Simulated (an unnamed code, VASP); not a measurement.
## Two plane-wave programs on VSiSeS

File INCAR:

```
ALGO = Normal
DIPOL = 0.5 0.5 0.323
EDIFF = 1E-6
ENCUT = 400
GGA = PE
GGA_COMPAT = False
IDIPOL = 3
ISIF = 2
ISMEAR = 0
ISPIN = 2
IVDW = 12
LASPH = True
LCHARG = False
LDIPOL = True
LMAXMIX = 4
LORBIT = 11
LREAL = False
LWAVE = False
MAGMOM = 0.51 0 0 2
NBANDS = 26
NELM = 200
NELMDL = -8
PREC = Accurate
SIGMA = 0.1
```

The input KPOINTS:

```
k-points
0
Gamma
  9 9 1
```

POSCAR

```
VSiSeS
1.0
    3.2205658309      0.0000000000      0.0000000000
   -1.6102829154      2.7890918241      0.0000000000
    0.0000000000      0.0000000000     20.3573880199
V S Se Si
1 1 1 1
Direct
    0.0000000000      0.0000000000      0.2773695587
    0.3333333333      0.6666666667      0.3466745347
    0.6666666667      0.3333333333      0.1964888617
    0.3333333333      1.0000000000      0.4694800733
```

Input for the unnamed code:

```yaml
crystal:
  lattice:
    - [3.2205658309, 0.0, 0.0]
    - [-1.6102829154, 2.7890918241, 0.0]
    - [0.0, 0.0, 20.3573880199]
  atoms:
    - { symbol: V, position: [0.0, 0.0, 0.2773695587], spin: 0.51 }
    - { symbol: S, position: [0.3333333333, 0.6666666667, 0.3466745347] }
    - { symbol: Se, position: [0.6666666667, 0.3333333333, 0.1964888617] }
    - { symbol: Si, position: [0.3333333333, 1.0, 0.4694800733], spin: 2.0 }
basis:
  ecutwfc: 420
kpoints:
  mp_grid: { grid: [9, 9, 1] }
hamiltonian:
  xc: pbe
  dispersion: d3bj
scf:
  occupations: { method: gaussian, width: 0.1 }
output:
  forces: true
  eigenvalues: true
  populations: true
magnetization:
  spin_polarized: true
efield:
  axis: 3
  dipole_correction: true
  ramp_width: 0.04
```

Alike in both runs: task single point; functional PBE; dispersion D3(BJ); k mesh 9 × 9 × 1; occupations gaussian, width 0.1 eV; collinear spin.

|  | VASP | unnamed code |
| --- | --- | --- |
| version | VASP 6.6.1 | unnamed code |
| potentials or method | VASP PAW PBE potentials, release 64 (V_sv, S, Se, Si), cutoff 400 eV | scalar-relativistic, plane waves, PAW |
| valence electrons in the cell | 29 | 39 |

The unnamed code gave:

| Property | Result |
| --- | --- |
| gap on the k mesh at the Fermi level (eV) | none |
| rms of the force components (eV/Å) | 0.272 |
| net moment per atom (μB) | 0.00 |

Problem. Estimate VASP's values.

Solution. gap on the k mesh at the Fermi level (eV): none; rms of the force components (eV/Å): 0.274; net moment per atom (μB): 0.00.

Atom by atom the forces differ by 0.009 eV/Å (rms over components). A gap of «none» marks a metal or a gap that the smearing closes. VASP's potentials hold 29 valence electrons a cell and the unnamed code's 39, so a difference there can come from the potentials and not from the codes. The unnamed code's warnings: seeded moment not kept.

Run times:

- unnamed code: 51 s of wall time on 1 thread of an Intel Xeon Platinum 8488C (Sapphire Rapids), started by `dft run input.yaml --threads 1 --pin off --max-ram 3072MiB --backend cpu --events-out ev --progress --plain --runs-dir out`.

Each run was timed once on a shared host, so it is rough. A run may also have computed things that aren't shown. The unnamed code was a development build.
